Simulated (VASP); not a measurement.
# Al16Cl in VASP: relaxation of the atoms with PBE

Aim: the relaxation of the atoms of Al16Cl with PBE.

All numbers are computed with VASP 6.6.1; they aren't measurements. Logs are shortened: lines on timing, memory, paths and dates and some standing lists are left out, and cuts for length are marked.

### Step 1. The cell of the first run

The cell holds a slab with vacuum, 17 atoms: a = 5.714 Å, b = 8.080 Å, c = 19.743 Å, α = 90.00°, β = 90.00°, γ = 90.00°.

### Step 2. Relaxation of the atoms, PBE

Contents of INCAR:

```
PREC     = Accurate       # precision mode
ENCUT    = 520            # plane-wave cutoff, eV
EDIFF    = 1E-7           # SCF threshold, eV
ISMEAR   = 0              # smearing method
SIGMA    = 0.1            # smearing width, eV
LREAL    = Auto         
LASPH    = T              # aspherical terms in the spheres
NELM     = 80             # most SCF steps
ALGO     = Fast           # electronic algorithm
ISIF     = 2              # what is computed and relaxed
LWAVE    = F              # write WAVECAR
LCHARG   = F              # write CHGCAR
LDIPOL   = T            
IDIPOL   = 3            
DIPOL    = 0.5 0.5 0.321
GGA      = PE             # functional
IBRION   = 2              # ionic algorithm
NSW      = 36             # ionic steps
EDIFFG   = -0.025         # ionic threshold
KPAR     = 4
```

Contents of KPOINTS:

```
Automatic mesh
0
Gamma
  5 4 1
```

Contents of POSCAR:

```
Al16Cl
1.0
    5.7135165838      0.0000000000      0.0000000000
    0.0000000000      8.0801326417      0.0000000000
    0.0000000000      0.0000000000     19.7432787023
Al Cl
16 1
Selective dynamics
Direct
    0.2500000000      0.2500000000      0.2026005944  F F F
    0.2500000000      0.7500000000      0.2026005944  F F F
    0.7500000000      0.2500000000      0.2026005944  F F F
    0.7500000000      0.7500000000      0.2026005944  F F F
    0.0000000000      0.0000000000      0.2749482104  F F F
    0.0000000000      0.5000000000      0.2749482104  F F F
    0.5000000000      0.0000000000      0.2749482104  F F F
    0.5000000000      0.5000000000      0.2749482104  F F F
    0.2500000000      0.2500000000      0.3495466405  F F F
    0.2500000000      0.7500000000      0.3495466405  F F F
    0.7500000000      0.2500000000      0.3495466405  F F F
    0.7500000000      0.7500000000      0.3495466405  F F F
    0.0000000000      0.0000000000      0.4175232912  F F F
    0.0000000000      0.5000000000      0.4175232912  F F F
    0.5000000000      0.0000000000      0.4175232912  F F F
    0.5000000000      0.5000000000      0.4175232912  F F F
    0.0000000000      0.2500000000      0.4764010801  F F T
```

Potentials or basis: VASP PAW PBE potentials, release 64 (Al, Cl).

On the command line:

```sh
$ cat potpaw_PBE.64/Al/POTCAR potpaw_PBE.64/Cl/POTCAR > POTCAR
$ mpirun -np 4 vasp_std > vasp.out
```

OUTCAR:

```text
PREC = Accurate
   ENCUT = 520
   EDIFF = 1E-7
   ISMEAR = 0
   LREAL = Auto
   LASPH = T
   NELM = 80
   ISIF = 2
   GGA = PE
   IBRION = 2
   NSW = 36
   EDIFFG = -0.025

 ion  position               nearest neighbor table
   1  0.250  0.250  0.203-   3 2.86   3 2.86   6 2.86   7 2.86   8 2.86   5 2.86   9 2.90
   2  0.250  0.750  0.203-   4 2.86   4 2.86   6 2.86   7 2.86   8 2.86   5 2.86  10 2.90
   3  0.750  0.250  0.203-   1 2.86   1 2.86   6 2.86   7 2.86   8 2.86   5 2.86  11 2.90
   4  0.750  0.750  0.203-   2 2.86   2 2.86   6 2.86   7 2.86   8 2.86   5 2.86  12 2.90
   5  0.000  0.000  0.275-  13 2.81   7 2.86   7 2.86   4 2.86   1 2.86   2 2.86   3 2.86  11 2.88
                            12 2.88   9 2.88  10 2.88
   6  0.000  0.500  0.275-  14 2.81   8 2.86   8 2.86   4 2.86   1 2.86   2 2.86   3 2.86  11 2.88
                            12 2.88   9 2.88  10 2.88
   7  0.500  0.000  0.275-  15 2.81   5 2.86   5 2.86   4 2.86   1 2.86   2 2.86   3 2.86  11 2.88
                            12 2.88   9 2.88  10 2.88
   8  0.500  0.500  0.275-  16 2.81   6 2.86   6 2.86   4 2.86   1 2.86   2 2.86   3 2.86  11 2.88
                            12 2.88   9 2.88  10 2.88
   9  0.250  0.250  0.350-  13 2.81  14 2.81  15 2.81  16 2.81  11 2.86  11 2.86   7 2.88   8 2.88
                             5 2.88   6 2.88  17 2.88   1 2.90
  10  0.250  0.750  0.350-  13 2.81  14 2.81  15 2.81  16 2.81  12 2.86  12 2.86   7 2.88   8 2.88
                             5 2.88   6 2.88   2 2.90
  11  0.750  0.250  0.350-  13 2.81  14 2.81  15 2.81  16 2.81   9 2.86   9 2.86   7 2.88   8 2.88
                             5 2.88   6 2.88  17 2.88   3 2.90
  12  0.750  0.750  0.350-  13 2.81  14 2.81  15 2.81  16 2.81  10 2.86  10 2.86   7 2.88   8 2.88
                             5 2.88   6 2.88   4 2.90
  13  0.000  0.000  0.418-  17 2.33  10 2.81  11 2.81  12 2.81   9 2.81   5 2.81  15 2.86  15 2.86

  14  0.000  0.500  0.418-  17 2.33  10 2.81  11 2.81  12 2.81   9 2.81   6 2.81  16 2.86  16 2.86

  15  0.500  0.000  0.418-   9 2.81  10 2.81  11 2.81  12 2.81   7 2.81  13 2.86  13 2.86
  16  0.500  0.500  0.418-   9 2.81  10 2.81  11 2.81  12 2.81   8 2.81  14 2.86  14 2.86
  17  0.000  0.250  0.476-  13 2.33  14 2.33   9 2.88  11 2.88

  LATTYP: Found a simple orthorhombic cell.
 ALAT       =     5.7135165838
 B/A-ratio  =     1.4142135624
 C/A-ratio  =     3.4555388810

  Lattice vectors:

 A1 = (   5.7135165838,   0.0000000000,   0.0000000000)
 A2 = (   0.0000000000,   8.0801326417,   0.0000000000)
 A3 = (   0.0000000000,   0.0000000000,  19.7432787023)

Analysis of symmetry for initial positions (statically):
=====================================================================
 Subroutine PRICEL returns:
 Original cell was already a primitive cell.

 Routine SETGRP: Setting up the symmetry group for a
 simple orthorhombic supercell.

 Subroutine GETGRP returns: Found  4 space group operations
 (whereof  2 operations were pure point group operations)
 out of a pool of  8 trial point group operations.

The static configuration has the point symmetry C_1h.
 The point group associated with its full space group is C_2v.

Analysis of symmetry for dynamics (positions and initial velocities):
=====================================================================
 Subroutine PRICEL returns:
 Original cell was already a primitive cell.

 Routine SETGRP: Setting up the symmetry group for a
 simple orthorhombic supercell.

 Subroutine GETGRP returns: Found  4 space group operations
 (whereof  2 operations were pure point group operations)
 out of a pool of  8 trial point group operations.

The dynamic configuration has the point symmetry C_1h.
 The point group associated with its full space group is C_2v.

Analysis of constrained symmetry for selective dynamics:
=====================================================================
 Subroutine PRICEL returns:
 Original cell was already a primitive cell.

 Routine SETGRP: Setting up the symmetry group for a
 simple orthorhombic supercell.

 Subroutine GETGRP returns: Found  4 space group operations
 (whereof  2 operations were pure point group operations)
 out of a pool of  8 trial point group operations.

The constrained configuration has the point symmetry C_1h.
 The point group associated with its full space group is C_2v.

 Subroutine INISYM returns: Found  4 space group operations
 (whereof  2 operations are pure point group operations),
 and found     1 'primitive' translations

[... 90 lines left out ...]
   k-points           NKPTS =      9   k-points in BZ     NKDIM =      9   number of bands    NBANDS=     36
   number of dos      NEDOS =    301   number of ions     NIONS =     17
   total plane-waves  NPLWV = 378000
   dimension x,y,z NGX =    42 NGY =   60 NGZ =  150
   dimension x,y,z NGXF=    84 NGYF=  120 NGZF=  300
   ions per type =              16   1
   NGX,Y,Z   is equivalent  to a cutoff of  12.22, 12.34, 12.63 a.u.
   NGXF,Y,Z  is equivalent  to a cutoff of  24.44, 24.69, 25.26 a.u.
 SYSTEM =  unknown system
   PREC   = accura    normal or accurate (medium, high low for compatibility)
   ISTART =      0    job   : 0-new  1-cont  2-samecut
   ICHARG =      2    charge: 1-file 2-atom 10-const
   ISPIN  =      1    spin polarized calculation?
   LNONCOLLINEAR =      F non collinear calculations
   LSORBIT =      F    spin-orbit coupling
   LASPH  =      T    aspherical Exc in radial PAW
   ENCUT  =  520.0 eV  38.22 Ry    6.18 a.u.  10.62 15.02 36.71*2*pi/ulx,y,z
   NELM   =     80;   NELMIN=  2; NELMDL= -5     # of ELM steps
   EDIFF  = 0.1E-06   stopping-criterion for ELM
   LREAL  =      T    real-space projection
   EDIFFG = -.3E-01   stopping-criterion for IOM
   NSW    =     36    number of steps for IOM
   IBRION =      2    ionic relax: 0-MD 1-quasi-New 2-CG
   NFREE  =      1    steps in history (QN), initial steepest desc. (CG)
   ISIF   =      2    stress and relaxation
   ISYM   =      2    0-nonsym 1-usesym 2-fastsym
   POTIM  = 0.5000    time-step for ionic-motion
   TEBEG  =    0.0;   TEEND  =   0.0 temperature during run
   PSTRESS=    0.0 pullay stress
   NELECT =      55.0000    total number of electrons
   NUPDOWN=      -1.0000    fix difference up-down
   EMIN   =  10.00;   EMAX   =-10.00  energy-range for DOS
   EFERMI =   0.00;   METHOD = LEGACY
   ISMEAR =     0;   SIGMA  =   0.10  broadening in eV -4-tet -1-fermi 0-gaus
   EFERMI_NEDOS =   21; number of points for ismear=-14 and -15
   IALGO  =     68    algorithm
   IMIX   =      4    mixing-type and parameters
     AMIX     =   0.40;   BMIX     =  1.00
     AMIX_MAG =   1.60;   BMIX_MAG =  1.00
  volume/ion in A,a.u.               =      53.62       361.82
  Fermi-wavevector in a.u.,A,eV,Ry     =   0.642119  1.213428  5.609905  0.412316
  Thomas-Fermi vector in A             =   1.708683
   LORBIT       =      0    0 simple, 1 ext, 2 COOP (PROOUT), +10 PAW based schemes
   GGA     = PE    functional components
   LHFCALC =     F    Hartree Fock is set to
   AEXX    =    0.0000 exact exchange contribution
   IVDW    =     0    specifies the selected vdW correction
   LEPSILON=     F    determine dielectric tensor
   LRPA    =     F    only Hartree local field effects (RPA)
 conjugate gradient relaxation of ions
 non-spin polarized calculation
 RMM-DIIS sequential band-by-band and
 Gauss-broadening in eV      SIGMA  =   0.10
  energy-cutoff  :      520.00
  volume of cell :      911.47
 maximum number of plane-waves:     24626
   NGX = 21   NGY = 31   NGZ = 73

--------------------------------------- Ionic step        1  -------------------------------------------

 number of electron      55.0000000 magnetization

 Free energy of the ion-electron system (eV)
  ---------------------------------------------------
  ext. energy  EPLUGINS =         0.00000000
  ---------------------------------------------------
  free energy    TOTEN  =       -57.58249494 eV

  energy without entropy =      -57.56268416  energy(sigma->0) =      -57.57258955

------------------------ aborting loop because EDIFF is reached ----------------------------------------

 vacuum level on the upper side and lower side of the slab       (xc-potential included)        -0.058        -0.037

  FORCE on cell =-STRESS in cart. coord.  units (eV):
  Direction    XX          YY          ZZ          XY          YZ          ZX
  --------------------------------------------------------------------------------------
  -------------------------------------------------------------------------------------
  Total      -12.2308813      0.5319351      3.5147469      0.0000000      0.0000000      0.0000000
  in kB      -21.4994365      0.9350353      6.1782201      0.0000000      0.0000000      0.0000000
  external PRESSURE =      -4.7953937 kB  Pullay stress =       0.0000000 kB
[... 32 lines left out ...]
  FREE ENERGIE OF THE ION-ELECTRON SYSTEM (eV)
  ---------------------------------------------------
  free  energy   TOTEN  =       -57.5824949417 eV

  energy  without entropy=      -57.5626841637  energy(sigma->0) =      -57.57258955

 dipolmoment           0.000000      0.000000     -0.006335 electrons x Angstroem

--------------------------------------- Ionic step        2  -------------------------------------------

 number of electron      55.0000002 magnetization

------------------------ aborting loop because EDIFF is reached ----------------------------------------
[... 148 lines left out ...]
--------------------------------------- Ionic step        5  -------------------------------------------

 number of electron      55.0000001 magnetization

 dipolmoment           0.000000      0.000000      0.159287 electrons x Angstroem

 Free energy of the ion-electron system (eV)
  ---------------------------------------------------
  ext. energy  EPLUGINS =         0.00000000
  ---------------------------------------------------
  free energy    TOTEN  =       -58.15020714 eV

  energy without entropy =      -58.12763578  energy(sigma->0) =      -58.13892146

 E-fermi :  -0.5634     XC(G=0):  -4.1835

 val. band max:       -0.6636969182   @ k =   0.0000   0.2500   0.0000
 cond. band min:      -0.5608681845   @ k =   0.0000   0.0000   0.0000
 fundamental gap:      0.1028287337
 Fermi energy:        -0.5633677739

 k-point     1 :       0.0000    0.0000    0.0000
  band No.  band energies     occupation
      1     -15.8410      2.00000
      2     -10.7841      2.00000
      3      -8.6439      2.00000
      4      -8.5446      2.00000
      5      -8.3551      2.00000
      6      -6.4325      2.00000
[... 340 lines left out ...]
     35       1.3565      0.00000
     36       1.7006      0.00000

------------------------ aborting loop because EDIFF is reached ----------------------------------------

 vacuum level on the upper side and lower side of the slab       (xc-potential included)         0.286        -0.323

  FORCE on cell =-STRESS in cart. coord.  units (eV):
  Direction    XX          YY          ZZ          XY          YZ          ZX
  --------------------------------------------------------------------------------------
  -------------------------------------------------------------------------------------
  Total      -14.2913673     -3.9095632      0.2069189      0.0000000      0.0000000      0.0000000
  in kB      -25.1213576     -6.8722280      0.3637219      0.0000000      0.0000000      0.0000000
  external PRESSURE =     -10.5432879 kB  Pullay stress =       0.0000000 kB
[... 32 lines left out ...]
  FREE ENERGIE OF THE ION-ELECTRON SYSTEM (eV)
  ---------------------------------------------------
  free  energy   TOTEN  =       -58.1502071365 eV

  energy  without entropy=      -58.1276357787  energy(sigma->0) =      -58.13892146

 reached required accuracy - stopping structural energy minimisation

 vacuum level on the upper side and lower side of the slab         4.206         3.581
```

Wall time 19 min (4 MPI ranks of Oxide Virtual Turin-like, shared host); peak memory 0.95 GiB.

Results:

| Quantity | Value |
| --- | --- |
| Free energy | -58.1502 eV |
| Energy gained by relaxing | 33.4 meV/atom |
| Ionic steps | 5 |
| Band gap on the k mesh | zero (an odd number of electrons rules out a gap without spin polarisation) |

Step by step:
```tsv
step	energy change (eV)	largest force on free atoms (eV/Å)	pressure (GPa)
1	0.0000	2.3735	-0.48
2	-0.2365	1.7601	-0.63
3	-0.5573	0.2745	-0.99
4	-0.5673	0.0553	-1.04
5	-0.5677	0.0017	-1.05
```

Final structure:
```xyz
17
Lattice="5.7135 0.0000 0.0000 0.0000 8.0801 0.0000 0.0000 0.0000 19.7433" Properties=species:S:1:pos:R:3 pbc="T T T"
Al    1.4284    2.0200    4.0000
Al    1.4284    6.0601    4.0000
Al    4.2851    2.0200    4.0000
Al    4.2851    6.0601    4.0000
Al    0.0000    0.0000    5.4284
Al    0.0000    4.0401    5.4284
Al    2.8568    0.0000    5.4284
Al    2.8568    4.0401    5.4284
Al    1.4284    2.0200    6.9012
Al    1.4284    6.0601    6.9012
Al    4.2851    2.0200    6.9012
Al    4.2851    6.0601    6.9012
Al    0.0000    0.0000    8.2433
Al    0.0000    4.0401    8.2433
Al    2.8568    0.0000    8.2433
Al    2.8568    4.0401    8.2433
Cl    0.0000    2.0200    9.9253
```

The gap in the log of VASP goes by the Fermi energy; the results here count the filled bands.